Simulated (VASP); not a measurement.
A run of VASP 6.6.1 is set up as follows.

Contents of POSCAR:

```
Tl
1.0
   -1.9559951735      1.9559951735      1.9559951735
    1.9559951735     -1.9559951735      1.9559951735
    1.9559951735      1.9559951735     -1.9559951735
Tl
1
Direct
    0.0000000000      0.0000000000      0.0000000000
```

INCAR.step1

```
ALGO     = Normal         # electronic algorithm
EDIFF    = 1E-4           # SCF threshold, eV
ENCUT    = 600            # plane-wave cutoff, eV
GGA      = PE             # functional
ISMEAR   = -1             # smearing method
LASPH    = True           # aspherical terms in the spheres
LCHARG   = False          # write CHGCAR
LREAL    = False          # projectors in reciprocal space
LWAVE    = True           # write WAVECAR
NELM     = 100            # most SCF steps
PREC     = Accurate       # precision mode
SIGMA    = 0.05           # smearing width, eV
```

File INCAR.step2:

```
ALGO     = Normal         # electronic algorithm
EDIFF    = 1E-6           # SCF threshold, eV
EDIFFG   = -0.01          # ionic threshold
ENCUT    = 600            # plane-wave cutoff, eV
IBRION   = 2              # ionic algorithm
ISIF     = 3              # what is computed and relaxed
ISMEAR   = -1             # smearing method
ISTART   = 1            
LASPH    = True           # aspherical terms in the spheres
LCHARG   = False          # write CHGCAR
LMIXTAU  = True         
LREAL    = False          # projectors in reciprocal space
LWAVE    = False          # write WAVECAR
METAGGA  = R2SCAN         # meta-GGA
NELM     = 100            # most SCF steps
NSW      = 60             # ionic steps
PREC     = Accurate       # precision mode
PSTRESS  = 200.0        
SIGMA    = 0.05           # smearing width, eV
```

Contents of KPOINTS:

```
k-points
0
Gamma
  10 10 10
```

Potentials or basis: VASP PAW PBE potentials, release 64 (Tl_d).

Run with:

```console
$ cat potpaw_PBE.64/Tl_d/POTCAR > POTCAR
$ cp INCAR.step1 INCAR
$ mpirun -np 1 vasp_std > vasp.out
$ cp INCAR.step2 INCAR
$ mpirun -np 1 vasp_std > vasp.out
```

**Question.** Estimate the relaxed volume.

**Answer.** 22.55 Å³/atom.

**Question.** Estimate the relaxed cell.

**Answer.** a = 3.082 Å, b = 3.082 Å, c = 3.082 Å, α = 109.47°, β = 109.47°, γ = 109.47°.

**Question.** Estimate the band gap on the k mesh.

**Answer.** Zero (an odd number of electrons rules out a gap without spin polarisation).

Final structure:
```xyz
1
Lattice="-1.7797 1.7797 1.7797 1.7797 -1.7797 1.7797 1.7797 1.7797 -1.7797" Properties=species:S:1:pos:R:3 pbc="T T T"
Tl    0.0000    0.0000    0.0000
```

Caveat: the cell is relaxed towards a set pressure, so the run minimises the enthalpy, not the energy; the volume moved by over 15 % at a fixed basis, so the end points are rough; the PAW data sets were made with another functional, which shifts forces and pressure a little; spin-orbit coupling is left out, which moves the levels of the heavy elements.

The r2SCAN cell relaxation behind this took 2.3 min on one MPI rank of Intel Xeon 6975P-C (Granite Rapids). The host was shared, so the time is rough.
